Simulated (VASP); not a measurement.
# InSi63H (a cell with a defect) in VASP: settings compared, part 2 of 2

VASP 6.6.1. The steps go on from the part before.

## 3. Single point, PBE

Input file INCAR:

```
SYSTEM = InSi63H
PREC     = Accurate       ! precision mode
ENCUT    = 400            ! plane-wave cutoff, eV
EDIFF    = 1E-6           ! SCF threshold, eV
ISMEAR   = -1             ! smearing method
SIGMA    = 0.05           ! smearing width, eV
LREAL    = Auto         
LASPH    = .TRUE.         ! aspherical terms in the spheres
NELM     = 120            ! most SCF steps
ALGO     = Normal         ! electronic algorithm
ISIF     = 2              ! what is computed and relaxed
LWAVE    = .FALSE.        ! write WAVECAR
LCHARG   = .FALSE.        ! write CHGCAR
GGA      = PE             ! functional
NBANDS   = 171            ! bands
ISYM     = 0            
GGA_COMPAT= .FALSE.
```

Input file KPOINTS:

```
Automatic mesh
0
Gamma
  1 1 1
  0.25 0.25 0.25
```

Input file POSCAR:

```
InSi63H
1.0
   10.8655790000      0.0000000000      0.0000000000
    0.0000000000     10.8655790000      0.0000000000
    0.0000000000      0.0000000000     10.8655790000
Si In H
63 1 1
Direct
    0.0005450000      0.9992040000      0.9998580000
    0.9998320000      0.9956040000      0.5000020000
    0.9989880000      0.4996050000      0.9955410000
    0.0007630000      0.4990680000      0.4996000000
    0.4994740000      0.0012540000      0.0023180000
    0.5000000000      0.9994460000      0.4999760000
    0.4999100000      0.4993210000      0.0002130000
    0.1260310000      0.1244080000      0.1250490000
    0.1215770000      0.1209540000      0.6248000000
    0.1211270000      0.6243170000      0.1208280000
    0.1264420000      0.6237610000      0.6243220000
    0.6244620000      0.1245580000      0.1251150000
    0.6254290000      0.1241170000      0.6247730000
    0.6254090000      0.6241670000      0.1247820000
    0.6396400000      0.6427480000      0.6423860000
    0.2509060000      0.2495430000      0.0004250000
    0.2451860000      0.2447670000      0.5006380000
    0.2494190000      0.7491270000      0.9991760000
    0.2501100000      0.7503580000      0.4996370000
    0.7496330000      0.2488830000      0.9996280000
    0.7565800000      0.2430790000      0.4998450000
    0.7509980000      0.7489350000      0.0004770000
    0.7510910000      0.7515130000      0.4961030000
    0.3754700000      0.3751280000      0.1259320000
    0.3646430000      0.3619140000      0.6343870000
    0.3746830000      0.8757830000      0.1232800000
    0.3764560000      0.8743930000      0.6257840000
    0.8787290000      0.3739980000      0.1208760000
    0.8763470000      0.3734790000      0.6241740000
    0.8759050000      0.8743680000      0.1254970000
    0.8747330000      0.8733590000      0.6244490000
    0.2511130000      0.9999490000      0.2502510000
    0.2491940000      0.9984470000      0.7495290000
    0.2444830000      0.4998230000      0.2447000000
    0.2498500000      0.4993300000      0.7514480000
    0.7494940000      0.9988510000      0.2493210000
    0.7512070000      0.0001380000      0.7496490000
    0.7567820000      0.4996910000      0.2438320000
    0.7494060000      0.4947930000      0.7508040000
    0.3757050000      0.1254440000      0.3758850000
    0.3743950000      0.1218940000      0.8768530000
    0.3644580000      0.6320810000      0.3626150000
    0.3765460000      0.6252440000      0.8751420000
    0.8787010000      0.1201030000      0.3743620000
    0.8760480000      0.1250970000      0.8751180000
    0.8766640000      0.6240680000      0.3741690000
    0.8734680000      0.6235970000      0.8727560000
    0.0003860000      0.2486970000      0.2493070000
    0.0012610000      0.2498270000      0.7504810000
    0.0014680000      0.7500510000      0.2501790000
    0.9995950000      0.7478230000      0.7484700000
    0.5014600000      0.2489540000      0.2494800000
    0.4982800000      0.2444460000      0.7523470000
    0.4983610000      0.7509680000      0.2459630000
    0.5027020000      0.7597440000      0.7603550000
    0.1251190000      0.3739700000      0.3746080000
    0.1263270000      0.3754190000      0.8757680000
    0.1266680000      0.8750930000      0.3759430000
    0.1242780000      0.8734620000      0.8741430000
    0.6456910000      0.3626090000      0.3629210000
    0.6224240000      0.3723160000      0.8754150000
    0.6227910000      0.8745720000      0.3732600000
    0.6284210000      0.8812270000      0.8817470000
    0.4871770000      0.4754110000      0.4776690000
    0.5126490000      0.6043810000      0.5903160000
```

Potentials or basis: VASP PAW PBE potentials, release 64 (Si, In_d, H).

Run with:

```sh
> cat potpaw_PBE.64/Si/POTCAR potpaw_PBE.64/In_d/POTCAR potpaw_PBE.64/H/POTCAR > POTCAR
> mpirun -np 1 vasp_std > vasp.out
```

OUTCAR:

```text
SYSTEM = InSi63H
   PREC = Accurate
   ENCUT = 400
   EDIFF = 1E-6
   ISMEAR = -1
   LREAL = Auto
   LASPH = .TRUE.
   NELM = 120
   ISIF = 2
   GGA = PE
   ISYM = 0

 ion  position               nearest neighbor table
   1  0.001  0.999  1.000-  30 2.35  45 2.35  59 2.35   8 2.36
   2  1.000  0.996  0.500-  44 2.33  58 2.33  31 2.33   9 2.33
   3  0.999  0.500  0.996-  28 2.33  57 2.33  10 2.33  47 2.34
   4  0.001  0.499  0.500-  56 2.35  46 2.35  29 2.35  11 2.35
   5  0.499  0.001  0.002-  63 2.32  12 2.33  41 2.33  26 2.33
   6  0.500  0.999  0.500-  40 2.35  62 2.35  27 2.35  13 2.35
   7  0.500  0.499  0.000-  24 2.35  61 2.35  43 2.35  14 2.35
   8  0.126  0.124  0.125-  48 2.35  16 2.35  32 2.35   1 2.36
   9  0.122  0.121  0.625-  17 2.33   2 2.33  33 2.35  49 2.35
  10  0.121  0.624  0.121-  34 2.33   3 2.33  18 2.35  50 2.35
  11  0.126  0.624  0.624-  19 2.35  35 2.35  51 2.35   4 2.35
  12  0.624  0.125  0.125-   5 2.33  52 2.33  36 2.35  20 2.35
  13  0.625  0.124  0.625-  37 2.35   6 2.35  53 2.35  21 2.35
  14  0.625  0.624  0.125-  22 2.35   7 2.35  54 2.35  38 2.35
  15  0.640  0.643  0.642-  65 1.55  23 2.32  39 2.32  55 2.34  64 3.04
  16  0.251  0.250  0.000-   8 2.35  41 2.35  57 2.35  24 2.36
[... 309 lines left out ...]
      1      -8.3968      2.00000
      2      -8.2831      2.00000
      3      -8.2277      2.00000
      4      -8.1629      2.00000
      5      -8.1413      2.00000
      6      -5.8960      2.00000
[... 581 lines left out ...]
    144       7.8031      0.00000
    145       7.8443      0.00000
 [bands above 145 left out]

------------------------ aborting loop because EDIFF is reached ----------------------------------------

  FORCE on cell =-STRESS in cart. coord.  units (eV):
  Direction    XX          YY          ZZ          XY          YZ          ZX
  --------------------------------------------------------------------------------------
  -------------------------------------------------------------------------------------
  Total       23.0988798     25.5458928     25.3660493     -1.1577540     -0.0265662     -1.5577370
  in kB       28.8498048     31.9060504     31.6814313     -1.4459999     -0.0331804     -1.9455666
  external PRESSURE =      30.8124288 kB  Pullay stress =       0.0000000 kB

 VOLUME and BASIS-vectors are now :
 -----------------------------------------------------------------------------
  energy-cutoff  :      400.00
  volume of cell :     1282.80
      direct lattice vectors                 reciprocal lattice vectors
    10.865579000  0.000000000  0.000000000     0.092033752  0.000000000  0.000000000
     0.000000000 10.865579000  0.000000000     0.000000000  0.092033752  0.000000000
     0.000000000  0.000000000 10.865579000     0.000000000  0.000000000  0.092033752

 POSITION                                       TOTAL-FORCE (eV/Angst)
 -----------------------------------------------------------------------------------
      0.00592     10.85693     10.86404         0.017256      0.023091      0.020713
     10.86375     10.81781      5.43281         0.022114      0.039488     -0.029570
     10.85458      5.42850     10.81713         0.020643     -0.030250      0.035791
      0.00829      5.42266      5.42844         0.019774      0.029542      0.029020
      5.42707      0.01363      0.02519         0.001954      0.039196      0.036736
      5.43279     10.85956      5.43253         0.027854      0.022983      0.031107
[... 57 lines left out ...]
      5.29346      5.16562      5.19015        -0.073118     -0.057401     -0.061413
      5.57023      6.56695      6.41413         0.255221      0.073632      0.092128
 -----------------------------------------------------------------------------------
    total drift:                               -0.017752      0.004691      0.000265

  FREE ENERGIE OF THE ION-ELECTRON SYSTEM (eV)
  ---------------------------------------------------
  free  energy   TOTEN  =      -345.3250861791 eV

  energy  without entropy=     -345.3249180487  energy(sigma->0) =     -345.32500211
```

stdout:

```text
POSCAR found type information on POSCAR SiInH
 POSCAR found :  3 types and      65 ions
 scaLAPACK will be used
 LDA part: xc-table for (Slater+PW92), standard interpolation
 POSCAR, INCAR and KPOINTS ok, starting setup
 FFT: planning ... GRIDC
 FFT: planning ... GRID_SOFT
 FFT: planning ... GRID
 WAVECAR not read
 entering main loop
```

It took 20 min on 1 thread of Intel Xeon 8259CL, shared host; peak memory 0.95 GiB.

Results:

```yaml
Free_energy: -345.3251 eV
Pressure: 3.1 GPa
Largest_force: 0.332 eV/Å
Band_gap_on_the_k_mesh: 0.96 eV
```

Forces in eV/Å, atoms in the order of the input:
```
Si   0.017  0.023  0.021
Si   0.022  0.039 -0.030
Si   0.021 -0.030  0.036
Si   0.020  0.030  0.029
Si   0.002  0.039  0.037
Si   0.028  0.023  0.031
Si   0.027  0.030  0.024
Si  -0.022 -0.030 -0.027
Si  -0.012 -0.012 -0.018
Si  -0.011 -0.017 -0.009
Si  -0.025 -0.019 -0.018
Si  -0.051 -0.011 -0.011
Si  -0.021 -0.017 -0.026
Si  -0.020 -0.025 -0.019
Si  -0.321  0.079  0.024
Si   0.025  0.016  0.021
Si   0.005 -0.003  0.052
Si   0.032  0.032  0.026
Si   0.030 -0.011  0.024
Si   0.042  0.028  0.029
Si  -0.002  0.029  0.032
Si   0.032  0.023  0.028
Si   0.045  0.026 -0.033
Si  -0.021 -0.041 -0.030
Si  -0.059 -0.044  0.108
Si  -0.018 -0.030 -0.025
Si  -0.003 -0.031 -0.025
Si  -0.036 -0.030 -0.026
Si  -0.009 -0.041 -0.038
Si  -0.012 -0.042 -0.030
Si  -0.007 -0.008 -0.014
Si   0.023  0.023  0.015
Si   0.032  0.026  0.035
Si   0.001  0.052 -0.005
Si   0.029  0.027 -0.013
Si   0.041  0.028  0.028
Si   0.031  0.028  0.024
Si  -0.006  0.035  0.031
Si   0.045 -0.042  0.026
Si  -0.021 -0.029 -0.040
Si  -0.019 -0.027 -0.030
Si  -0.056  0.106 -0.045
Si  -0.003 -0.023 -0.032
Si  -0.035 -0.028 -0.030
Si  -0.017 -0.030 -0.044
Si  -0.010 -0.038 -0.037
Si  -0.010 -0.011 -0.009
Si   0.018  0.023  0.026
Si   0.032  0.032  0.034
Si   0.029  0.034  0.033
Si   0.035  0.020  0.022
Si   0.111 -0.007 -0.008
Si   0.032  0.029  0.005
Si   0.029  0.001  0.032
Si   0.015  0.003  0.011
Si  -0.032 -0.031 -0.030
Si  -0.035 -0.026 -0.034
Si  -0.034 -0.032 -0.025
Si  -0.031 -0.021 -0.017
Si   0.045 -0.072 -0.070
Si  -0.037 -0.024 -0.009
Si  -0.036 -0.011 -0.017
Si  -0.044 -0.006 -0.001
In  -0.073 -0.057 -0.061
H    0.255  0.074  0.092
```

Stress tensor (GPa, compression positive):
```
 2.88 -0.14 -0.19
-0.14  3.19  0.00
-0.19  0.00  3.17
```

Caveat: spin-orbit coupling is left out, which moves the levels of the heavy elements.
